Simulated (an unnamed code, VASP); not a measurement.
**GeSb4Te4 in VASP and in the unnamed code**

```
CELL_PARAMETERS angstrom
-4.32998 0.00000 0.00000
-2.16499 -3.74988 0.00000
-4.33020 -2.50004 17.64861
ATOMIC_POSITIONS crystal
Ge 0.58728 0.58728 0.61905
Sb 0.22456 0.22456 0.16315
Sb 0.61670 0.61670 0.07495
Sb 0.39344 0.39344 0.40982
Sb 0.78112 0.78112 0.82828
Te 0.98427 0.98427 0.52357
Te 0.19029 0.19029 0.71453
Te 0.79131 0.79131 0.31302
Te 0.38325 0.38325 0.92508
```

Alike in both runs: task single point; functional PBE; k mesh 9 × 9 × 2; occupations gaussian, width 0.03 eV; no spin polarisation.

|  | VASP | unnamed code |
| --- | --- | --- |
| version | VASP 6.6.1 | unnamed code |
| potentials or method | VASP PAW PBE potentials, release 64 (Ge_d, Sb, Te) | scalar-relativistic, plane waves, PAW |
| plane-wave cutoff (eV) | 520 | 420 |
| valence electrons in the cell | 58 | 138 |

The unnamed code gave:

| Item | Value |
| --- | --- |
| gap on the k mesh at the Fermi level (eV) | 0.11 |
| least direct gap on the mesh (eV) | 0.17 |
| pressure (GPa) | 0.2 |
| traceless stress, the component that is largest in VASP (GPa) | 0.73 |
| rms of the force components (eV/Å) | 0.085 |

**Question.** Which values does VASP return?

**Answer.** gap on the k mesh at the Fermi level (eV): 0.11; least direct gap on the mesh (eV): 0.18; pressure (GPa): 0.2; traceless stress, the component that is largest in VASP (GPa): 0.73; rms of the force components (eV/Å): 0.087.

Atom by atom the forces differ by 0.017 eV/Å (rms over components). VASP's potentials hold 58 valence electrons a cell and the unnamed code's 138, so a difference there can come from the potentials and not from the codes.

Neither program's run includes spin-orbit coupling.

Time and hardware:

|  | VASP | unnamed code |
| --- | --- | --- |
| wall time | not given | 20 s |
| run on | 1 core | 2 threads |
| processor | Intel Xeon Platinum 8259CL (Skylake/Cascade Lake) | AMD EPYC 9R45 (Zen 5) |
| launch command | `mpirun -np 1 vasp_std > vasp.out` | `dft run input.yaml --threads 2 --pin off --max-ram 5120MiB --backend cpu --events-out ev --progress --plain --runs-dir out` |

Each time is that of a single run on a host shared with other jobs, which can slow it. A time includes anything else that the run computed. The unnamed code was a development build. These times show the scale of the cost.
